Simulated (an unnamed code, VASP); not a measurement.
# H2S: VASP beside the unnamed code

INCAR

```
SYSTEM = H2S
  ALGO = Normal
  EDIFF = 1E-6
  ENCUT = 1000
  GGA = RP
  GGA_COMPAT = .FALSE.
  ISIF = 2
  ISMEAR = 0
  LASPH = .TRUE.
  LCHARG = .TRUE.
  LELF = .TRUE.
  LREAL = .FALSE.
  LVHAR = .TRUE.
  LWAVE = .FALSE.
  NBANDS = 11
  NELM = 120
  NELMDL = -8
  PREC = Accurate
  SIGMA = 0.005
```

KPOINTS

```
k-points
0
G
  1 1 1
  0 0 0
```

File POSCAR:

```
H2S
1.0
   12.3255669104      0.0000000000      0.0000000000
    0.0000000000     12.8255669104      0.0000000000
    0.0000000000      0.0000000000     13.3255669104
S H
1 2
Direct
    0.5294691500      0.5110600700      0.4594833100
    0.5162436300      0.4312875900      0.5244762600
    0.4663476000      0.5742980600      0.5158113300
```

Input for the unnamed code:

```yaml
crystal:
  lattice:
    - [12.3255669104, 0.0, 0.0]
    - [0.0, 12.8255669104, 0.0]
    - [0.0, 0.0, 13.3255669104]
  atoms:
    - { symbol: S, position: [0.52946915, 0.51106007, 0.45948331] }
    - { symbol: H, position: [0.51624363, 0.43128759, 0.52447626] }
    - { symbol: H, position: [0.4663476, 0.57429806, 0.51581133] }
hamiltonian:
  xc: rpbe
kpoints:
  mp_grid: { grid: [1, 1, 1] }
scf:
  occupations: { method: gaussian, width: 0.005 }
  max_iter: 140
  lower_state_search: "off"
output:
  forces: true
```

Alike in both runs: task single point; functional RPBE; k mesh 1 × 1 × 1; occupations gaussian, width 0.005 eV; no spin polarisation.

|  | VASP | unnamed code |
| --- | --- | --- |
| version | VASP 6.6.1 | unnamed code |
| potentials or method | VASP PAW PBE potentials, release 64 (S, H_h) | scalar-relativistic, plane waves, PAW |
| plane-wave cutoff (eV) | 1000 | 420 |
| valence electrons in the cell | 8 | 8 |

|  | VASP | unnamed code | unnamed code less VASP |
| --- | --- | --- | --- |
| rms of the force components (eV/Å) | 0.036 | 0.026 | -0.0104 |

VASP's potentials were made for PBE, not for RPBE. Atom by atom the forces differ by 0.058 eV/Å (rms over components).

Run times:

- unnamed code: 1.9 s of wall time on 1 NVIDIA H100 GPU, with 2 threads of an AMD EPYC 7R13 (Zen 3).

Each time is that of a single run on a host shared with other jobs, which can slow it. A run may also have computed things that aren't shown. The unnamed code was a development build.
